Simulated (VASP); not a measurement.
Here is a VASP 6.6.1 calculation.

Contents of POSCAR:

```
AlNi3
1.0
    0.0000000000      2.8018887551      2.8018887551
    2.8018887551      0.0000000000      2.8018887551
    2.8018887551      2.8018887551      0.0000000000
Al Ni
1 3
Direct
    0.5000000000      0.5000000000      0.5000000000
    0.2500000000      0.2500000000      0.2500000000
    0.0642423792      0.0642423792     -0.0642423792
    0.7500000000      0.7500000000      0.7500000000
```

INCAR.step1

```
PREC = Accurate
ENCUT = 520
ISMEAR = 0
SIGMA = 0.15
LREAL = F
LASPH = T
NELM = 60
NBANDS = 24
GGA = PE
ALGO = Normal
EDIFF = 1E-4
LWAVE = T
LCHARG = F
```

INCAR.step2

```
PREC = Accurate
ENCUT = 520
EDIFF = 1E-7
ISMEAR = 0
SIGMA = 0.15
LREAL = F
LASPH = T
NELM = 60
ALGO = Normal
ISIF = 2
LWAVE = F
LCHARG = F
METAGGA = R2SCAN
LMIXTAU = T
NBANDS = 24
ISTART = 1
```

KPOINTS

```
regular mesh
0
Gamma
  14 14 14
```

Potentials or basis: VASP PAW PBE potentials, release 64 (Al, Ni).

Run with:

```console
$ cat potpaw_PBE.64/Al/POTCAR potpaw_PBE.64/Ni/POTCAR > POTCAR
$ cp INCAR.step1 INCAR
$ mpirun -np 1 vasp_std > vasp.out
$ cp INCAR.step2 INCAR
$ mpirun -np 1 vasp_std > vasp.out
```

Q: What does it give for the pressure?

A: 8.1 GPa.

Q: Predict the band gap on the k mesh.

A: Zero (an odd number of electrons rules out a gap without spin polarisation).

Q: What does it give for the largest force?

A: 3.570 eV/Å.

Stress tensor (GPa, compression positive):
```
9.31 0.00 0.00
0.00 9.31 0.00
0.00 0.00 5.69
```

Caveat: the cell differs from its parent crystal (atom 3 (Ni) moved -0.360 Å towards its neighbour atom 1 (Al) at 2.802 Å); the cell stands under pressure; the PAW data sets were made with another functional, which shifts forces and pressure a little. Spin polarisation is off, so any magnetic state and its effect on volume and gap are missing.

Timing: the r2SCAN single point behind this (4 atoms in its input) took 17 min on one MPI rank of Intel Xeon Platinum 8559C (Emerald Rapids). The host was shared, so the time is rough.
